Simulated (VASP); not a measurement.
**Te2MoAs2 (an interface model): single point with LDA**

The system is Te2MoAs2 (an interface model).

```
CELL_PARAMETERS angstrom
3.48991 0.00000 0.00000
-1.74496 3.02235 0.00000
0.00000 0.00000 23.02000
ATOMIC_POSITIONS crystal
Te 0.66667 0.33333 0.32587
Te 0.66667 0.33333 0.48127
Mo 0.33333 0.66667 0.40337
As 0.33333 0.66667 0.61492
As 0.66667 0.33333 0.67544
```

| Quantity | Value |
| --- | --- |
| Program | VASP 6.6.1 |
| Task | single point |
| Functional | LDA |
| Potentials or basis | VASP PAW LDA potentials, release 64 (Te, Mo_sv, As) |
| Cutoff | 400 eV |
| k mesh | 12 × 12 × 1 |
| Occupations | gaussian, width 0.04 eV |
| Spin | no spin polarisation |
| Dipole correction | yes |
| Further INCAR settings | ALGO = Normal; EDIFF = 1e-06; NBANDS = 26; NELMDL = -8 |

The largest force is 0.132 eV/Å and the band gap on the k mesh is 0.92 eV (least direct gap 1.21 eV).

Forces in eV/Å, atoms in the order of the input:
```
Te   0.000  0.000 -0.060
Te   0.000  0.000  0.058
Mo   0.000  0.000  0.001
As   0.000  0.000 -0.130
As   0.000  0.000  0.132
```

Levels at points of the mesh, in eV from the valence-band top:
```tsv
k point	band 14	band 15	band 16	band 17	band 18	band 19	band 20	band 21	band 22	band 23
(0.00, 0.00, 0.00)	-1.09	-1.07	-0.33	-0.33	-0.09	2.14	3.03	3.03	3.21	3.21
(0.50, 0.00, 0.00)	-2.46	-2.42	-1.80	-0.99	-0.46	1.26	1.29	1.73	2.36	3.50
```

It took 3.8 min on 1 thread of Intel Xeon 8481C, on a shared host, peak memory 0.28 GiB.

Caveat: spin-orbit coupling is left out, which moves the levels of the heavy elements.
